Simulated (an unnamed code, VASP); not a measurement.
## TiO2 in VASP and in the unnamed code

File POSCAR:

```
TiO2
1.0
    2.6711600386     -2.6712510904     -0.0201684203
    0.0358186650     -2.6712510904      4.7918789643
   -5.3423200773     -5.3425021808      0.0403368406
Ti O
4 8
Direct
    0.8749747457      0.2500000000      0.0624873728
    0.8749747457      0.2500000000      0.5624873728
    0.1250252543      0.7500000000      0.4375126272
    0.1250252543      0.7500000000      0.9375126272
    0.6677372921      0.6645446499      0.4588758205
    0.6677372921      0.6645446499      0.9588758205
    0.3322627079      0.3354553501      0.0411241795
    0.3322627079      0.3354553501      0.5411241795
    0.0822962909      0.8354553501      0.1661409710
    0.0822962909      0.8354553501      0.6661409710
    0.9177037091      0.1645446499      0.3338590290
    0.9177037091      0.1645446499      0.8338590290
```

File INCAR.step1:

```
SYSTEM = TiO2
PREC     = Accurate       ! precision mode
ENCUT    = 520            ! plane-wave cutoff, eV
ISMEAR   = 0              ! smearing method
SIGMA    = 0.05           ! smearing width, eV
LREAL    = .FALSE.        ! projectors in reciprocal space
LASPH    = .TRUE.         ! aspherical terms in the spheres
NELM     = 100            ! most SCF steps
NBANDS   = 60             ! bands
GGA      = PE             ! functional
ALGO     = Normal         ! electronic algorithm
EDIFF    = 1E-4           ! SCF threshold, eV
LWAVE    = .TRUE.         ! write WAVECAR
LCHARG   = .FALSE.        ! write CHGCAR
```

File INCAR.step2:

```
SYSTEM = TiO2
PREC     = Accurate       ! precision mode
ENCUT    = 520            ! plane-wave cutoff, eV
EDIFF    = 1E-7           ! SCF threshold, eV
ISMEAR   = 0              ! smearing method
SIGMA    = 0.05           ! smearing width, eV
LREAL    = .FALSE.        ! projectors in reciprocal space
LASPH    = .TRUE.         ! aspherical terms in the spheres
NELM     = 100            ! most SCF steps
ALGO     = Normal         ! electronic algorithm
ISIF     = 2              ! what is computed and relaxed
LWAVE    = .FALSE.        ! write WAVECAR
LCHARG   = .TRUE.         ! write CHGCAR
METAGGA  = R2SCAN         ! meta-GGA
LMIXTAU  = .TRUE.       
LELF     = .TRUE.         ! ELF
LVHAR    = .TRUE.       
NBANDS   = 60             ! bands
ISTART   = 1
```

KPOINTS

```
regular mesh
0
G
  6 6 4
  0 0 0
```

Input for the unnamed code:

```yaml
crystal:
  lattice:
    - [2.6711600386, -2.6712510904, -0.0201684203]
    - [0.035818665, -2.6712510904, 4.7918789643]
    - [-5.3423200773, -5.3425021808, 0.0403368406]
  atoms:
    - { symbol: Ti, position: [0.8749747457, 0.25, 0.0624873728] }
    - { symbol: Ti, position: [0.8749747457, 0.25, 0.5624873728] }
    - { symbol: Ti, position: [0.1250252543, 0.75, 0.4375126272] }
    - { symbol: Ti, position: [0.1250252543, 0.75, 0.9375126272] }
    - { symbol: O, position: [0.6677372921, 0.6645446499, 0.4588758205] }
    - { symbol: O, position: [0.6677372921, 0.6645446499, 0.9588758205] }
    - { symbol: O, position: [0.3322627079, 0.3354553501, 0.0411241795] }
    - { symbol: O, position: [0.3322627079, 0.3354553501, 0.5411241795] }
    - { symbol: O, position: [0.0822962909, 0.8354553501, 0.166140971] }
    - { symbol: O, position: [0.0822962909, 0.8354553501, 0.666140971] }
    - { symbol: O, position: [0.9177037091, 0.1645446499, 0.333859029] }
    - { symbol: O, position: [0.9177037091, 0.1645446499, 0.833859029] }
basis:
  ecutwfc: 500
kpoints:
  mp_grid: { grid: [6, 6, 4] }
hamiltonian:
  xc: r2scan
scf:
  occupations: { method: gaussian, width: 0.05 }
output:
  forces: true
  stress: true
  eigenvalues: true
  write_density: true
  write_potential: true
  elf: true
  volumetric_format: npy
```

Alike in both runs: task single point; functional r2SCAN; k mesh 6 × 6 × 4; occupations gaussian, width 0.05 eV; no spin polarisation.

|  | VASP | unnamed code |
| --- | --- | --- |
| version | VASP 6.6.1 | unnamed code |
| potentials or method | VASP PAW PBE potentials, release 64 (Ti_sv, O) | scalar-relativistic, plane waves, PAW |
| plane-wave cutoff (eV) | 520 | 500 |
| valence electrons in the cell | 96 | 96 |

The unnamed code gave:

| Property | Result |
| --- | --- |
| gap on the k mesh at the Fermi level (eV) | 2.58 |
| least direct gap on the mesh (eV) | 2.87 |
| pressure (GPa) | 0.0 |
| traceless stress, the component that is largest in VASP (GPa) | -0.01 |
| rms of the force components (eV/Å) | 0.000 |

Problem. Which values does VASP return?

Solution. gap on the k mesh at the Fermi level (eV): 2.60; least direct gap on the mesh (eV): 2.90; pressure (GPa): 1.2; traceless stress, the component that is largest in VASP (GPa): -0.14; rms of the force components (eV/Å): 0.012.

VASP's potentials were made for PBE, not for r2SCAN. Atom by atom the forces differ by 0.013 eV/Å (rms over components).

Time and hardware:

|  | VASP | unnamed code |
| --- | --- | --- |
| wall time | not given | 27 s |
| run on | 1 core | 2 threads |
| processor | virtual AMD Turin | Intel Xeon 6975P-C (Granite Rapids) |
| launch command | `mpirun -np 1 vasp_std > vasp.out` | `dft run input.yaml --threads 2 --pin off --max-ram 5120MiB --backend cpu --events-out ev --progress --plain --runs-dir out` |

Each run was timed once on a host shared with other jobs, which can slow it. A time includes anything else that the run computed. The unnamed code was a development build.
